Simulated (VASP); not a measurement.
# Co (Fm-3m) in VASP: single point with PBE+U

Aim: the single point of Co with PBE+U.

All numbers are computed with VASP 6.6.1; they aren't measurements. Logs are shortened: lines on timing, memory, paths and dates and some standing lists are left out, and cuts for length are marked.

### Step 1. The cell of the first run

It takes space group Fm-3m (No. 225, cubic). The conventional cell has a = 3.589 Å, b = 3.589 Å, c = 3.589 Å, α = 90.00°, β = 90.00°, γ = 90.00°. Co (site symmetry m-3m) has 12 Co at 2.54 Å within 3.3 Å.

### Step 2. Single point, PBE+U

The input, INCAR:

```
PREC     = Accurate       # precision mode
ENCUT    = 600            # plane-wave cutoff, eV
EDIFF    = 1E-6           # SCF threshold, eV
ISMEAR   = -1             # smearing method
SIGMA    = 0.05           # smearing width, eV
LREAL    = F              # projectors in reciprocal space
LASPH    = T              # aspherical terms in the spheres
NELM     = 200            # most SCF steps
ALGO     = Normal         # electronic algorithm
ISIF     = 2              # what is computed and relaxed
LWAVE    = F              # write WAVECAR
LCHARG   = F              # write CHGCAR
LMAXMIX  = 4              # l up to which the mixer works
LDAU     = T              # DFT+U
LDAUTYPE = 2            
LDAUL    = 2              # shell
LDAUU    = 2.7            # U, eV
LDAUJ    = 0            
LDAUPRINT= 1            
GGA      = PE             # functional
NBANDS   = 16             # bands
GGA_COMPAT= F
```

The input, KPOINTS:

```
regular mesh
0
Gamma
  6 12 12
```

The input, POSCAR:

```
Co
1.0
    0.0000000000      3.5890000000      3.5890000000
    1.7945000000      0.0000000000      1.7945000000
    1.7945000000      1.7945000000      0.0000000000
Co
2
Direct
    0.0000000000      0.0000000000      0.0000000000
    0.5000000000      0.0000000000      0.0000000000
```

Potentials or basis: VASP PAW PBE potentials, release 64 (Co).

Launch:

```console
> cat potpaw_PBE.64/Co/POTCAR > POTCAR
> mpirun -np 1 vasp_std > vasp.out
```

OUTCAR:

```text
PREC = Accurate
   ENCUT = 600
   EDIFF = 1E-6
   ISMEAR = -1
   LREAL = F
   LASPH = T
   NELM = 200
   ISIF = 2
   GGA = PE

 ion  position               nearest neighbor table
   1  0.000  0.000  0.000-   2 2.54   2 2.54   2 2.54   2 2.54   2 2.54   2 2.54
   2  0.500  0.000  0.000-   1 2.54   1 2.54   1 2.54   1 2.54   1 2.54   1 2.54

  LATTYP: Found a trigonal (rhomboedric) cell.
 ALAT       =     4.3956093434
 COS(alpha) =     0.8333333333

  Lattice vectors:

 A1 = (   1.7945000000,  -1.7945000000,  -3.5890000000)
 A2 = (   3.5890000000,  -1.7945000000,  -1.7945000000)
 A3 = (   1.7945000000,  -3.5890000000,  -1.7945000000)

Analysis of symmetry for initial positions (statically):
=====================================================================
 Subroutine PRICEL returns following result:

  LATTYP: Found a face centered cubic cell.
 ALAT       =     3.5890000000

  Lattice vectors:

 A1 = (   0.0000000000,   1.7945000000,   1.7945000000)
 A2 = (   1.7945000000,   0.0000000000,   1.7945000000)
 A3 = (   1.7945000000,   1.7945000000,   0.0000000000)

   2 primitive cells build up your supercell.

 Routine SETGRP: Setting up the symmetry group for a
 trigonal (rhombohedral) supercell.

 Subroutine GETGRP returns: Found 12 space group operations
 (whereof 12 operations were pure point group operations)
 out of a pool of 12 trial point group operations.

The static configuration has the point symmetry D_3d.

Analysis of symmetry for dynamics (positions and initial velocities):
=====================================================================
 Subroutine PRICEL returns following result:

  LATTYP: Found a face centered cubic cell.
 ALAT       =     3.5890000000

  Lattice vectors:

 A1 = (   0.0000000000,   1.7945000000,   1.7945000000)
 A2 = (   1.7945000000,   0.0000000000,   1.7945000000)
 A3 = (   1.7945000000,   1.7945000000,   0.0000000000)

   2 primitive cells build up your supercell.

 Routine SETGRP: Setting up the symmetry group for a
 trigonal (rhombohedral) supercell.

 Subroutine GETGRP returns: Found 12 space group operations
 (whereof 12 operations were pure point group operations)
 out of a pool of 12 trial point group operations.

The dynamic configuration has the point symmetry D_3d.

 Subroutine INISYM returns: Found 12 space group operations
 (whereof 12 operations are pure point group operations),
 and found     2 'primitive' translations

----------------------------------------------------------------------------------------

                                     Primitive cell

  volume of cell :      11.5574

  direct lattice vectors                    reciprocal lattice vectors
     0.000000000  1.794500000  1.794500000    -0.278629145  0.278629145  0.278629145
     1.794500000  0.000000000  1.794500000     0.278629145 -0.278629145  0.278629145
     1.794500000  1.794500000  0.000000000     0.278629145  0.278629145 -0.278629145

  length of vectors
     2.537806238  2.537806238  2.537806238     0.482599835  0.482599835  0.482599835

[... 120 lines left out ...]
  Thomas-Fermi vector in A             =   2.616907
   LORBIT       =      0    0 simple, 1 ext, 2 COOP (PROOUT), +10 PAW based schemes
 LDA+U is selected, type is set to LDAUTYPE =  2
   angular momentum for each species LDAUL =     2
   U (eV)           for each species LDAUU =   2.7
   J (eV)           for each species LDAUJ =   0.0
   GGA     = PE    functional components
   LHFCALC =     F    Hartree Fock is set to
   AEXX    =    0.0000 exact exchange contribution
   IVDW    =     0    specifies the selected vdW correction
   LEPSILON=     F    determine dielectric tensor
   LRPA    =     F    only Hartree local field effects (RPA)
 non-spin polarized calculation
  energy-cutoff  :      600.00
  volume of cell :       23.11
 maximum number of plane-waves:       785
 NGX is ok and might be reduce to    42
   NGX = 21   NGY = 11   NGZ = 11

atom =   1  type =  1  l = 2

 onsite density matrix

spin component  1

  0.6618  0.0000 -0.0000 -0.0000  0.0000
  0.0000  0.6618 -0.0000  0.0000  0.0000
 -0.0000 -0.0000  0.8458  0.0000  0.0000
 -0.0000  0.0000  0.0000  0.6618  0.0000
  0.0000  0.0000  0.0000  0.0000  0.8458

spin component  2

  0.6618  0.0000 -0.0000 -0.0000  0.0000
  0.0000  0.6618 -0.0000  0.0000  0.0000
 -0.0000 -0.0000  0.8458  0.0000  0.0000
 -0.0000  0.0000  0.0000  0.6618  0.0000
  0.0000  0.0000  0.0000  0.0000  0.8458

 occupancies and eigenvectors

  o =  0.6618  v =  0.5774 -0.5774  0.0000  0.5774 -0.0000  0.0000  0.0000  0.0000  0.0000  0.0000      0.0000  0.0000  0.0000  0.0000  0.0000  0.0000  0.0000  0.0000  0.0000  0.0000
  o =  0.6618  v =  0.0000  0.0000  0.0000  0.0000  0.0000  0.5774 -0.5774  0.0000  0.5774 -0.0000      0.0000  0.0000  0.0000  0.0000  0.0000  0.0000  0.0000  0.0000  0.0000  0.0000
  o =  0.6618  v =  0.8110  0.3236  0.0000 -0.4874  0.0000  0.0000  0.0000  0.0000  0.0000  0.0000      0.0000  0.0000  0.0000  0.0000  0.0000  0.0000  0.0000  0.0000  0.0000  0.0000
  o =  0.6618  v =  0.0000  0.0000  0.0000  0.0000  0.0000  0.8110  0.3236  0.0000 -0.4874  0.0000      0.0000  0.0000  0.0000  0.0000  0.0000  0.0000  0.0000  0.0000  0.0000  0.0000
  o =  0.6618  v =  0.0000  0.0000  0.0000  0.0000  0.0000  0.0946  0.7497  0.0000  0.6550 -0.0000      0.0000  0.0000  0.0000  0.0000  0.0000  0.0000  0.0000  0.0000  0.0000  0.0000
  o =  0.6618  v =  0.0946  0.7497  0.0000  0.6550 -0.0000  0.0000  0.0000  0.0000  0.0000  0.0000      0.0000  0.0000  0.0000  0.0000  0.0000  0.0000  0.0000  0.0000  0.0000  0.0000
  o =  0.8458  v =  0.0000  0.0000  0.0000  0.0000  1.0000  0.0000  0.0000  0.0000  0.0000  0.0000      0.0000  0.0000  0.0000  0.0000  0.0000  0.0000  0.0000  0.0000  0.0000  0.0000
  o =  0.8458  v =  0.0000  0.0000  0.0000  0.0000  0.0000  0.0000  0.0000  0.0000  0.0000  1.0000      0.0000  0.0000  0.0000  0.0000  0.0000  0.0000  0.0000  0.0000  0.0000  0.0000
  o =  0.8458  v =  0.0000  0.0000  0.0000  0.0000  0.0000 -0.0000 -0.0000  1.0000  0.0000 -0.0000      0.0000  0.0000  0.0000  0.0000  0.0000  0.0000  0.0000  0.0000  0.0000  0.0000
  o =  0.8458  v = -0.0000 -0.0000  1.0000  0.0000 -0.0000  0.0000  0.0000  0.0000  0.0000  0.0000      0.0000  0.0000  0.0000  0.0000  0.0000  0.0000  0.0000  0.0000  0.0000  0.0000

atom =   2  type =  1  l = 2

 onsite density matrix

spin component  1

  0.6618  0.0000 -0.0000 -0.0000  0.0000
  0.0000  0.6618 -0.0000  0.0000  0.0000
 -0.0000 -0.0000  0.8458  0.0000  0.0000
 -0.0000  0.0000  0.0000  0.6618  0.0000
  0.0000  0.0000  0.0000  0.0000  0.8458

spin component  2

  0.6618  0.0000 -0.0000 -0.0000  0.0000
  0.0000  0.6618 -0.0000  0.0000  0.0000
 -0.0000 -0.0000  0.8458  0.0000  0.0000
 -0.0000  0.0000  0.0000  0.6618  0.0000
  0.0000  0.0000  0.0000  0.0000  0.8458

 occupancies and eigenvectors

  o =  0.6618  v =  0.5774 -0.5774 -0.0000  0.5774  0.0000  0.0000  0.0000  0.0000  0.0000  0.0000      0.0000  0.0000  0.0000  0.0000  0.0000  0.0000  0.0000  0.0000  0.0000  0.0000
  o =  0.6618  v =  0.0000  0.0000  0.0000  0.0000  0.0000  0.5774 -0.5774 -0.0000  0.5774  0.0000      0.0000  0.0000  0.0000  0.0000  0.0000  0.0000  0.0000  0.0000  0.0000  0.0000
  o =  0.6618  v =  0.0000  0.0000  0.0000  0.0000  0.0000  0.0492  0.7304  0.0000  0.6812 -0.0000      0.0000  0.0000  0.0000  0.0000  0.0000  0.0000  0.0000  0.0000  0.0000  0.0000
  o =  0.6618  v =  0.0492  0.7304  0.0000  0.6812 -0.0000  0.0000  0.0000  0.0000  0.0000  0.0000      0.0000  0.0000  0.0000  0.0000  0.0000  0.0000  0.0000  0.0000  0.0000  0.0000
  o =  0.6618  v =  0.0000  0.0000  0.0000  0.0000  0.0000  0.8150  0.3649  0.0000 -0.4501  0.0000      0.0000  0.0000  0.0000  0.0000  0.0000  0.0000  0.0000  0.0000  0.0000  0.0000
  o =  0.6618  v =  0.8150  0.3649  0.0000 -0.4501  0.0000  0.0000  0.0000  0.0000  0.0000  0.0000      0.0000  0.0000  0.0000  0.0000  0.0000  0.0000  0.0000  0.0000  0.0000  0.0000
  o =  0.8458  v =  0.0000  0.0000  0.0000  0.0000  1.0000  0.0000  0.0000  0.0000  0.0000  0.0000      0.0000  0.0000  0.0000  0.0000  0.0000  0.0000  0.0000  0.0000  0.0000  0.0000
  o =  0.8458  v =  0.0000  0.0000  0.0000  0.0000  0.0000  0.0000  0.0000  0.0000  0.0000  1.0000      0.0000  0.0000  0.0000  0.0000  0.0000  0.0000  0.0000  0.0000  0.0000  0.0000
  o =  0.8458  v =  0.0000  0.0000  0.0000  0.0000  0.0000 -0.0000 -0.0000  1.0000  0.0000 -0.0000      0.0000  0.0000  0.0000  0.0000  0.0000  0.0000  0.0000  0.0000  0.0000  0.0000
  o =  0.8458  v = -0.0000 -0.0000  1.0000  0.0000 -0.0000  0.0000  0.0000  0.0000  0.0000  0.0000      0.0000  0.0000  0.0000  0.0000  0.0000  0.0000  0.0000  0.0000  0.0000  0.0000

 number of electron      18.0000004 magnetization

 Free energy of the ion-electron system (eV)
  ---------------------------------------------------
  ext. energy  EPLUGINS =         0.00000000
  ---------------------------------------------------
  free energy    TOTEN  =        -8.28254516 eV

  energy without entropy =       -8.24505716  energy(sigma->0) =       -8.26380116

 E-fermi :   8.7955     XC(G=0): -13.0149

 val. band max:        8.7909743107   @ k =  -0.3333   0.3333   0.0000
 cond. band min:       8.7989659808   @ k =   0.5000   0.0833   0.0000
 fundamental gap:      0.0079916701
 Fermi energy:         8.7954897290

 k-point     1 :       0.0000    0.0000    0.0000
  band No.  band energies     occupation
      1       0.8457      2.00000
      2       4.7874      2.00000
      3       6.9933      2.00000
      4       6.9933      2.00000
      5       7.3365      2.00000
      6       7.3365      2.00000
[... 433 lines left out ...]
      3       5.9071      2.00000
      4       6.8740      2.00000
      5       7.1558      2.00000
      6       7.3709      2.00000
[... 8 lines left out ...]
     15      21.1787      0.00000
     16      26.1377      0.00000

 [... further k-points ...]

------------------------ aborting loop because EDIFF is reached ----------------------------------------

  FORCE on cell =-STRESS in cart. coord.  units (eV):
  Direction    XX          YY          ZZ          XY          YZ          ZX
  --------------------------------------------------------------------------------------
  -------------------------------------------------------------------------------------
  Total       -3.6761832     -3.6761832     -3.6761832      0.0000337     -0.0000337      0.0000337
  in kB     -254.8105145   -254.8105145   -254.8105145      0.0023393     -0.0023393      0.0023393
  external PRESSURE =    -254.8105145 kB  Pullay stress =       0.0000000 kB

 VOLUME and BASIS-vectors are now :
 -----------------------------------------------------------------------------
  energy-cutoff  :      600.00
  volume of cell :       23.11
      direct lattice vectors                 reciprocal lattice vectors
     0.000000000  3.589000000  3.589000000    -0.139314572  0.139314572  0.139314572
     1.794500000  0.000000000  1.794500000     0.278629145 -0.278629145  0.278629145
     1.794500000  1.794500000  0.000000000     0.278629145  0.278629145 -0.278629145

 POSITION                                       TOTAL-FORCE (eV/Angst)
 -----------------------------------------------------------------------------------
      0.00000      0.00000      0.00000        -0.000000     -0.000000     -0.000000
      0.00000      1.79450      1.79450         0.000000      0.000000      0.000000
 -----------------------------------------------------------------------------------
    total drift:                               -0.000000     -0.000000      0.000000

  FREE ENERGIE OF THE ION-ELECTRON SYSTEM (eV)
  ---------------------------------------------------
  free  energy   TOTEN  =        -8.2825451562 eV

  energy  without entropy=       -8.2450571587  energy(sigma->0) =       -8.26380116
```

Wall time 52 s (1 thread of Intel Xeon 8259CL, shared host); peak memory 0.17 GiB.

Results:

```yaml
Free_energy: -8.2825 eV
Pressure: -25.5 GPa
Band_gap_on_the_k_mesh: zero (band 9 reaches 9.26 eV, above the bottom of band 10 at 8.04 eV)
```

Eigenvalues of the final occupation matrices:
| site | spin | trace | eigenvalues |
| --- | --- | --- | --- |
| site 1 d | 1 | 3.68 | 0.66 0.66 0.66 0.85 0.85 |
| site 1 d | 2 | 3.68 | 0.66 0.66 0.66 0.85 0.85 |
| site 2 d | 1 | 3.68 | 0.66 0.66 0.66 0.85 0.85 |
| site 2 d | 2 | 3.68 | 0.66 0.66 0.66 0.85 0.85 |

Caveat: the run has no spin polarisation; U without spin polarisation on a metal has little footing; the U is typed as a test and isn't derived for this compound. Spin polarisation is off, so any magnetic state and its effect on volume and gap are missing.
